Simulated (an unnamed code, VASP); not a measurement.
**Si2B: VASP beside the unnamed code**

```xyz
3
Lattice="2.7670 0.0000 0.0000 -1.3835 2.3963 0.0000 0.0000 0.0000 4.5722" Properties=species:S:1:pos:R:3 pbc="T T T"
Si    0.0000    1.5975    1.5218
Si    1.3835    0.7988    3.0503
B     0.0000    0.0000    0.0000
```

Alike in both runs: task relaxation of cell and atoms; functional PBE; k mesh 6 × 6 × 4; occupations gaussian, width 0.1 eV; no spin polarisation.

|  | VASP | unnamed code |
| --- | --- | --- |
| version | VASP 6.6.1 | unnamed code |
| potentials or method | VASP PAW PBE potentials, release 64 (Si, B) | scalar-relativistic, plane waves, PAW |
| plane-wave cutoff (eV) | 600 | 420 |
| valence electrons in the cell | 11 | 11 |

```csv
,VASP,unnamed code,unnamed code less VASP
"gap on the k mesh at the Fermi level, each at its own relaxed structure (eV)",none,none,-
relaxed volume (Å³/atom),12.03,11.98,-0.047
relaxed length of the cell vector where the two differ most in proportion (Å),4.090,4.079,-0.0102
```

A gap of «none» marks a metal or a gap that the smearing closes.

The k mesh is coarse, so the values compare programs but aren't converged. Noted on VASP's run: the volume moved by over 15 %.

Run times:

|  | VASP | unnamed code |
| --- | --- | --- |
| wall time | not given | 7.5 s |
| run on | 1 core | 1 thread |
| processor | Intel Xeon 8259CL | Arm Neoverse V2 |
| launch command | `mpirun -np 1 vasp_std > vasp.out` | `dft run input.yaml --threads 1 --pin off --max-ram 2048MiB --backend cpu --events-out ev --progress --plain --runs-dir out` |

Each time is that of a single run on a shared host, so it is rough. The unnamed code's time covers its whole relaxation, of 12 steps. The unnamed code was a development build. These times show the scale of the cost.
